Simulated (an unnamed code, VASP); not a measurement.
## GaP: VASP beside the unnamed code

File POSCAR:

```
GaP
1.0
    0.0340674912      2.7253992947      2.7253992947
    2.7253992947      0.0340674912      2.7253992947
    2.7594667859      2.7594667859      0.0000000000
Ga P
1 1
Direct
    0.0016585560      0.0016585560     -0.0016585560
    0.2483414440      0.2483414440      0.2516585560
```

Contents of INCAR.step1:

```
ALGO = Normal
EDIFF = 1E-5
ENCUT = 520
GGA = PE
ISIF = 2
ISMEAR = 0
KPAR = 2
LASPH = True
LREAL = False
LWAVE = True
NBANDS = 16
NELM = 80
PREC = Accurate
SIGMA = 0.01
```

File INCAR.step2:

```
ALGO = Normal
EDIFF = 1E-6
ENCUT = 520
GGA = PE
HFSCREEN = 0.2079
ISIF = 2
ISMEAR = 0
ISTART = 1
KPAR = 2
LASPH = True
LCHARG = True
LHFCALC = True
LREAL = False
LVHAR = True
LWAVE = False
NBANDS = 16
NELM = 80
PREC = Accurate
PRECFOCK = Normal
SIGMA = 0.01
```

Contents of KPOINTS:

```
k-points
0
Gamma
  6 6 6
```

Input for the unnamed code:

```yaml
crystal:
  lattice:
    - [0.0340674912, 2.7253992947, 2.7253992947]
    - [2.7253992947, 0.0340674912, 2.7253992947]
    - [2.7594667859, 2.7594667859, 0.0]
  atoms:
    - { symbol: Ga, position: [0.001658556, 0.001658556, -0.001658556] }
    - { symbol: P, position: [0.248341444, 0.248341444, 0.251658556] }
kpoints:
  mp_grid: { grid: [6, 6, 6] }
  band_path:
    path:
      - [0.0, 0.0, 0.0]
      - [-0.5, -0.5, 0.0]
      - [-0.375, -0.375, 0.25]
      - [-0.375, 0.0, 0.375]
      - [0.0, 0.0, 0.5]
      - [-0.5, -0.25, 0.25]
      - [0.458333, 0.458333, 0.0]
    npoints: 1
hamiltonian:
  xc: hse06
scf:
  occupations: { method: fixed }
  n_extra_bands: 4
output:
  forces: true
  stress: true
  eigenvalues: true
  write_density: true
  write_potential: true
  elf: true
  volumetric_format: npy
```

Change from the starting cell: shear_xy strain +2.5%.

Alike in both runs: task single point; functional HSE06; k mesh 6 × 6 × 6; no spin polarisation.

|  | VASP | unnamed code |
| --- | --- | --- |
| version | VASP 6.6.1 | unnamed code |
| potentials or method | VASP PAW PBE potentials, release 64 (Ga_d, P) | plane waves, PAW |
| plane-wave cutoff (eV) | 520 | 420 |
| occupations | gaussian, width 0.01 eV | fixed |
| valence electrons in the cell | 18 | 18 |

|  | VASP | unnamed code | unnamed code less VASP |
| --- | --- | --- | --- |
| gap on the k mesh at the Fermi level (eV) | 2.08 | 2.08 | -0.001 |
| pressure (GPa) | 0.6 | 0.7 | +0.17 |
| traceless stress, the component that is largest in VASP (GPa) | -1.83 | -1.83 | -0.005 |
| rms of the force components (eV/Å) | 0.002 | 0.004 | +0.0020 |

Atom by atom the forces differ by 0.002 eV/Å (rms over components). The unnamed code's warnings: stress exchange threshold loose, stress scf threshold loose.

Cost of the runs:

|  | VASP | unnamed code |
| --- | --- | --- |
| wall time | not given | 53 s |
| run on | 2 cores (one MPI rank each) | 4 threads |
| processor | Intel Xeon Platinum 8259CL (Skylake/Cascade Lake) | Intel Xeon at 2.7 GHz |
| launch command | `mpirun -np 2 vasp_std > vasp.out` | `dft run input.yaml --threads 4 --pin off --max-ram 4608MiB --backend cpu --events-out ev --progress --plain --runs-dir out` |

Each run was timed once on a host shared with other jobs, which can slow it. A time includes anything else that the run computed. The unnamed code was a development build.
